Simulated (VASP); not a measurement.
# Be3Cd2O3 (R-3m) in VASP: single point with PBE

Aim: the single point of Be3Cd2O3 with PBE.

All numbers are computed with VASP 6.6.1; they aren't measurements. Logs are shortened: lines on timing, memory, paths and dates and some standing lists are left out, and cuts for length are marked.

## (1) The cell of the first run

The structure is trigonal, space group R-3m (No. 166). The conventional cell has a = 7.366 Å, b = 7.366 Å, c = 7.126 Å, α = 90.00°, β = 90.00°, γ = 120.00°. Within 3.0 Å of Be (site symmetry 2/m) lie 2 Cd at 2.29 Å and 4 O at 2.44 Å. Within 2.9 Å of Cd (site symmetry 3m) lie 3 O at 2.15 Å and 3 Be at 2.29 Å. O (site symmetry 2/m) has 2 Cd at 2.15 Å and 4 Be at 2.44 Å within 2.9 Å.

The cell was generated, and may not be a known phase.

## (2) Single point, PBE

Input file INCAR:

```
SYSTEM = Be3Cd2O3
ALGO     = Normal         ! electronic algorithm
EDIFF    = 1E-6           ! SCF threshold, eV
ENCUT    = 700            ! plane-wave cutoff, eV
GGA      = PE             ! functional
GGA_COMPAT= .False.      
ISIF     = 2              ! what is computed and relaxed
ISMEAR   = 0              ! smearing method
LASPH    = .True.         ! aspherical terms in the spheres
LCHARG   = .True.         ! write CHGCAR
LELF     = .True.         ! ELF
LREAL    = .False.        ! projectors in reciprocal space
LVHAR    = .True.       
LWAVE    = .False.        ! write WAVECAR
NBANDS   = 42             ! bands
NELM     = 120            ! most SCF steps
PREC     = Accurate       ! precision mode
SIGMA    = 0.2            ! smearing width, eV
```

Input file KPOINTS:

```
k-points
0
Gamma
  4 4 4
  0 0 0
```

Input file POSCAR:

```
Be3Cd2O3
1.0
    3.6831426826      2.1264634180      2.3754207586
   -3.6831426826      2.1264634180      2.3754207586
    0.0000000000     -4.2529268398      2.3754207551
Be Cd O
3 2 3
Direct
    0.5000000000      0.5000000000      0.0000000000
    0.0000000000      0.5000000000      0.5000000000
    0.5000000000      0.0000000000      0.5000000000
    0.2152498518      0.2152498518      0.2152498518
    0.7847501482      0.7847501482      0.7847501482
    0.0000000000      0.0000000000      0.5000000000
    0.5000000000      0.0000000000      0.0000000000
    0.0000000000      0.5000000000      0.0000000000
```

Potentials or basis: VASP PAW PBE potentials, release 64 (Be, Cd_sv_GW, O).

On the command line:

```bash
> cat potpaw_PBE.64/Be/POTCAR potpaw_PBE.64/Cd_sv_GW/POTCAR potpaw_PBE.64/O/POTCAR > POTCAR
> mpirun -np 1 vasp_std > vasp.out
```

OUTCAR:

```text
SYSTEM = Be3Cd2O3
   EDIFF = 1E-6
   ENCUT = 700
   GGA = PE
   ISIF = 2
   ISMEAR = 0
   LASPH = .True.
   LREAL = .False.
   NELM = 120
   PREC = Accurate

 ion  position               nearest neighbor table
   1  0.500  0.500  0.000-   4 2.29   5 2.29
   2  0.000  0.500  0.500-   4 2.29   5 2.29
   3  0.500  0.000  0.500-   4 2.29   5 2.29
   4  0.215  0.215  0.215-   7 2.15   8 2.15   6 2.15   3 2.29   2 2.29   1 2.29
   5  0.785  0.785  0.785-   7 2.15   8 2.15   6 2.15   3 2.29   2 2.29   1 2.29
   6  0.000  0.000  0.500-   4 2.15   5 2.15
   7  0.500  0.000  0.000-   4 2.15   5 2.15
   8  0.000  0.500  0.000-   4 2.15   5 2.15

  LATTYP: Found a trigonal (rhomboedric) cell.
 ALAT       =     4.8713458581
 COS(alpha) =    -0.1433235597

  Lattice vectors:

 A1 = (   3.6831426826,   2.1264634180,   2.3754207586)
 A2 = (  -3.6831426826,   2.1264634180,   2.3754207586)
 A3 = (   0.0000000000,  -4.2529268398,   2.3754207551)

Analysis of symmetry for initial positions (statically):
=====================================================================
 Subroutine PRICEL returns:
 Original cell was already a primitive cell.

 Routine SETGRP: Setting up the symmetry group for a
 trigonal (rhombohedral) supercell.

 Subroutine GETGRP returns: Found 12 space group operations
 (whereof 12 operations were pure point group operations)
 out of a pool of 12 trial point group operations.

The static configuration has the point symmetry D_3d.

Analysis of symmetry for dynamics (positions and initial velocities):
=====================================================================
 Subroutine PRICEL returns:
 Original cell was already a primitive cell.

 Routine SETGRP: Setting up the symmetry group for a
 trigonal (rhombohedral) supercell.

 Subroutine GETGRP returns: Found 12 space group operations
 (whereof 12 operations were pure point group operations)
 out of a pool of 12 trial point group operations.

The dynamic configuration has the point symmetry D_3d.

 Subroutine INISYM returns: Found 12 space group operations
 (whereof 12 operations are pure point group operations),
 and found     1 'primitive' translations

----------------------------------------------------------------------------------------

                                     Primitive cell

  volume of cell :     111.6267

  direct lattice vectors                    reciprocal lattice vectors
     3.683142683  2.126463418  2.375420759     0.135753633  0.078377396  0.140326017
    -3.683142683  2.126463418  2.375420759    -0.135753633  0.078377396  0.140326017
     0.000000000 -4.252926840  2.375420755     0.000000000 -0.156754793  0.140326017

  length of vectors
     4.871345858  4.871345858  4.871345858     0.210388821  0.210388821  0.210388821

  position of ions in fractional coordinates (direct lattice)
     0.500000000  0.500000000  0.000000000
     0.000000000  0.500000000  0.500000000
     0.500000000  0.000000000  0.500000000
     0.215249852  0.215249852  0.215249852
     0.784750148  0.784750148  0.784750148
     0.000000000  0.000000000  0.500000000
     0.500000000  1.000000000  0.000000000
     1.000000000  0.500000000  0.000000000

  ion indices of the primitive-cell ions
   primitive index   ion index
                 1           1
                 2           2
                 3           3
                 4           4
                 5           5
                 6           6
                 7           7
                 8           8

----------------------------------------------------------------------------------------

 KPOINTS: k-points

Automatic generation of k-mesh.
 Grid dimensions read from file:
 generate k-points for:    4    4    4

 Generating k-lattice:

  Cartesian coordinates                     Fractional coordinates (reciprocal lattice)
     0.033938408  0.019594349  0.035081504     0.250000000 -0.000000000  0.000000000
    -0.033938408  0.019594349  0.035081504    -0.000000000  0.250000000  0.000000000
     0.000000000 -0.039188698  0.035081504     0.000000000  0.000000000  0.250000000

  Length of vectors
     0.052597205  0.052597205  0.052597205

  Shift w.r.t. Gamma in fractional coordinates (k-lattice)
     0.000000000  0.000000000  0.000000000

 Subroutine IBZKPT returns following result:
 ===========================================

 Found     13 irreducible k-points:

 Following reciprocal coordinates:
            Coordinates               Weight
  0.000000  0.000000  0.000000      1.000000
  0.250000  0.000000  0.000000      6.000000
  0.500000  0.000000  0.000000      3.000000
  0.250000  0.250000  0.000000      6.000000
  0.500000  0.250000  0.000000     12.000000
 -0.250000  0.250000  0.000000      6.000000
  0.500000  0.500000  0.000000      3.000000
  0.250000  0.250000  0.250000      2.000000
  0.500000  0.250000  0.250000      6.000000
 -0.250000  0.250000  0.250000      6.000000
  0.500000  0.500000  0.250000      6.000000
 -0.250000  0.500000  0.250000      6.000000
  0.500000  0.500000  0.500000      1.000000
   k-points           NKPTS =     13   k-points in BZ     NKDIM =     13   number of bands    NBANDS=     42
   number of dos      NEDOS =    301   number of ions     NIONS =      8
   total plane-waves  NPLWV =  74088
   dimension x,y,z NGX =    42 NGY =   42 NGZ =   42
   dimension x,y,z NGXF=    84 NGYF=   84 NGZF=   84
   ions per type =               3   2   3
   NGX,Y,Z   is equivalent  to a cutoff of  14.33, 14.33, 14.33 a.u.
   NGXF,Y,Z  is equivalent  to a cutoff of  28.67, 28.67, 28.67 a.u.
 SYSTEM =  Be3Cd2O3
   PREC   = accura    normal or accurate (medium, high low for compatibility)
   ISTART =      0    job   : 0-new  1-cont  2-samecut
   ICHARG =      2    charge: 1-file 2-atom 10-const
   ISPIN  =      1    spin polarized calculation?
   LNONCOLLINEAR =      F non collinear calculations
   LSORBIT =      F    spin-orbit coupling
   LASPH  =      T    aspherical Exc in radial PAW
   ENCUT  =  700.0 eV  51.45 Ry    7.17 a.u.  10.51 10.51 10.51*2*pi/ulx,y,z
   NELM   =    120;   NELMIN=  2; NELMDL= -5     # of ELM steps
   EDIFF  = 0.1E-05   stopping-criterion for ELM
   LREAL  =      F    real-space projection
[... 7 lines left out ...]
   TEBEG  =    0.0;   TEEND  =   0.0 temperature during run
   PSTRESS=    0.0 pullay stress
   NELECT =      64.0000    total number of electrons
   NUPDOWN=      -1.0000    fix difference up-down
   EMIN   =  10.00;   EMAX   =-10.00  energy-range for DOS
   EFERMI =   0.00;   METHOD = LEGACY
   ISMEAR =     0;   SIGMA  =   0.20  broadening in eV -4-tet -1-fermi 0-gaus
   EFERMI_NEDOS =   21; number of points for ismear=-14 and -15
   IALGO  =     38    algorithm
   IMIX   =      4    mixing-type and parameters
     AMIX     =   0.40;   BMIX     =  1.00
     AMIX_MAG =   1.60;   BMIX_MAG =  1.00
  volume/ion in A,a.u.               =      13.95        94.16
  Fermi-wavevector in a.u.,A,eV,Ry     =   1.360020  2.570066 25.166088  1.849655
  Thomas-Fermi vector in A             =   2.486718
   LORBIT       =      0    0 simple, 1 ext, 2 COOP (PROOUT), +10 PAW based schemes
   GGA     = PE    functional components
   LHFCALC =     F    Hartree Fock is set to
   AEXX    =    0.0000 exact exchange contribution
   IVDW    =     0    specifies the selected vdW correction
   LEPSILON=     F    determine dielectric tensor
   LRPA    =     F    only Hartree local field effects (RPA)
 non-spin polarized calculation
 Gauss-broadening in eV      SIGMA  =   0.20
  energy-cutoff  :      700.00
  volume of cell :      111.63
 maximum number of plane-waves:      4721
   NGX = 21   NGY = 21   NGZ = 21

 number of electron      63.9999976 magnetization

 Free energy of the ion-electron system (eV)
  ---------------------------------------------------
  ext. energy  EPLUGINS =         0.00000000
  ---------------------------------------------------
  free energy    TOTEN  =       -24.92416568 eV

  energy without entropy =      -24.87626893  energy(sigma->0) =      -24.90021730

 E-fermi :   4.3030     XC(G=0): -10.0633

 val. band max:        4.2986377045   @ k =  -0.2500   0.2500   0.0000
 cond. band min:       4.3064363608   @ k =   0.5000   0.5000   0.2500
 fundamental gap:      0.0077986562
 Fermi energy:         4.3029988966

 k-point     1 :       0.0000    0.0000    0.0000
  band No.  band energies     occupation
      1     -99.0283      2.00000
      2     -99.0277      2.00000
      3     -60.0761      2.00000
      4     -60.0761      2.00000
      5     -60.0753      2.00000
      6     -60.0753      2.00000
[... 34 lines left out ...]
     41      10.2674      0.00000
     42      10.2823      0.00000

 k-point     2 :       0.2500    0.0000    0.0000
  band No.  band energies     occupation
      1     -99.0283      2.00000
      2     -99.0277      2.00000
      3     -60.0762      2.00000
      4     -60.0761      2.00000
      5     -60.0754      2.00000
      6     -60.0753      2.00000
[... 34 lines left out ...]
     41       9.9391      0.00000
     42      10.7995      0.00000

 k-point     3 :       0.5000    0.0000    0.0000
  band No.  band energies     occupation
      1     -99.0283      2.00000
      2     -99.0277      2.00000
      3     -60.0762      2.00000
      4     -60.0760      2.00000
      5     -60.0754      2.00000
      6     -60.0753      2.00000
[... 34 lines left out ...]
     41       9.7424      0.00000
     42      10.3169      0.00000

 k-point     4 :       0.2500    0.2500    0.0000
  band No.  band energies     occupation
      1     -99.0283      2.00000
      2     -99.0277      2.00000
      3     -60.0762      2.00000
      4     -60.0761      2.00000
      5     -60.0754      2.00000
      6     -60.0753      2.00000
[... 349 lines left out ...]
     41       9.6042      0.00000
     42      10.2599      0.00000

 k-point    12 :      -0.2500    0.5000    0.2500
  band No.  band energies     occupation
      1     -99.0283      2.00000
      2     -99.0277      2.00000
      3     -60.0763      2.00000
      4     -60.0762      2.00000
      5     -60.0753      2.00000
      6     -60.0752      2.00000
[... 34 lines left out ...]
     41       9.8481      0.00000
     42       9.9040      0.00000

 k-point    13 :       0.5000    0.5000    0.5000
  band No.  band energies     occupation
      1     -99.0283      2.00000
      2     -99.0277      2.00000
      3     -60.0763      2.00000
      4     -60.0763      2.00000
      5     -60.0752      2.00000
      6     -60.0752      2.00000
[... 34 lines left out ...]
     41       9.6051      0.00000
     42      10.6584      0.00000

------------------------ aborting loop because EDIFF is reached ----------------------------------------

  FORCE on cell =-STRESS in cart. coord.  units (eV):
  Direction    XX          YY          ZZ          XY          YZ          ZX
  --------------------------------------------------------------------------------------
  -------------------------------------------------------------------------------------
  Total        0.1727319      0.1727319     -0.2445755      0.0000000      0.0000000      0.0000000
  in kB        2.4792191      2.4792191     -3.5103895      0.0000000      0.0000000      0.0000000
  external PRESSURE =       0.4826829 kB  Pullay stress =       0.0000000 kB

 VOLUME and BASIS-vectors are now :
 -----------------------------------------------------------------------------
  energy-cutoff  :      700.00
  volume of cell :      111.63
      direct lattice vectors                 reciprocal lattice vectors
     3.683142683  2.126463418  2.375420759     0.135753633  0.078377396  0.140326017
    -3.683142683  2.126463418  2.375420759    -0.135753633  0.078377396  0.140326017
     0.000000000 -4.252926840  2.375420755     0.000000000 -0.156754793  0.140326017

 POSITION                                       TOTAL-FORCE (eV/Angst)
 -----------------------------------------------------------------------------------
      0.00000      2.12646      2.37542         0.000000     -0.000000      0.000000
     -1.84157     -1.06323      2.37542         0.000000     -0.000000     -0.000000
      1.84157     -1.06323      2.37542         0.000000     -0.000000      0.000000
      0.00000     -0.00000      1.53393         0.000000     -0.000000      0.009666
      0.00000     -0.00000      5.59234         0.000000      0.000000     -0.009666
      0.00000     -2.12646      1.18771        -0.000000     -0.000000      0.000000
      1.84157      1.06323      1.18771         0.000000     -0.000000      0.000000
     -1.84157      1.06323      1.18771         0.000000     -0.000000      0.000000
 -----------------------------------------------------------------------------------
    total drift:                                0.000000     -0.000000     -0.000000

  FREE ENERGIE OF THE ION-ELECTRON SYSTEM (eV)
  ---------------------------------------------------
  free  energy   TOTEN  =       -24.9241656775 eV

  energy  without entropy=      -24.8762689256  energy(sigma->0) =      -24.90021730
```

Run time: 2.3 min. Hardware: 1 thread of Intel Xeon Platinum 8259CL at 2.50GHz (Skylake/Cascade Lake), shared host; peak memory 0.31 GiB.

Results:

| Item | Value |
| --- | --- |
| Free energy | -24.9242 eV |
| Pressure | 0.0 GPa |
| Largest force | 0.010 eV/Å |
| Band gap on the k mesh | zero (bands 32 and 33 overlap by 0.46 eV) |

Forces in eV/Å, atoms in the order of the input:
```
Be   0.000  0.000  0.000
Be   0.000  0.000  0.000
Be   0.000  0.000  0.000
Cd   0.000  0.000  0.010
Cd   0.000  0.000 -0.010
O    0.000  0.000  0.000
O    0.000  0.000  0.000
O    0.000  0.000  0.000
```

Caveat: semilocal functionals underestimate gaps, and a narrow one can read as zero.
